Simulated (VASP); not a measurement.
Input of a VASP 6.6.1 run:

The input INCAR:

```
SYSTEM = Rh
ALGO     = Normal         ! electronic algorithm
EDIFF    = 1E-6           ! SCF threshold, eV
ENCUT    = 520            ! plane-wave cutoff, eV
GGA      = PE             ! functional
ISIF     = 2              ! what is computed and relaxed
ISMEAR   = -1             ! smearing method
LASPH    = .TRUE.         ! aspherical terms in the spheres
LCHARG   = .FALSE.        ! write CHGCAR
LREAL    = .FALSE.        ! projectors in reciprocal space
LWAVE    = .FALSE.        ! write WAVECAR
NBANDS   = 22             ! bands
NELM     = 100            ! most SCF steps
PREC     = Accurate       ! precision mode
SIGMA    = 0.1            ! smearing width, eV
```

KPOINTS

```
k-points
0
G
  22 22 12
  0 0 0
```

Contents of POSCAR:

```
Rh
1.0
    2.7962335415      0.0000000000      0.0000000000
   -1.3981167707      2.4216092819      0.0000000000
    0.0000000000      0.0000000000      4.5064889329
Rh
2
Direct
    0.3333333333      0.6666666667      0.2500000000
    0.6666666667      0.3333333333      0.7500000000
```

Potentials or basis: VASP PAW PBE potentials, release 64 (Rh_pv).

The run is started by

```console
$ cat potpaw_PBE.64/Rh_pv/POTCAR > POTCAR
$ mpirun -np 1 vasp_std > vasp.out
```

Q: Predict the pressure.

A: -15.8 GPa.

Q: What does it give for the band gap on the k mesh?

A: Zero (bands 15 and 16 overlap by 1.99 eV).

Stress tensor (GPa, compression positive):
```
-15.68   0.00   0.00
  0.00 -15.68   0.00
  0.00   0.00 -16.15
```

Caveat: the cell stands under tension.

The PBE single point behind this (2 atoms in its input) needed 3.5 min of wall time on one MPI rank of virtual AMD Turin. The host was shared with other jobs.
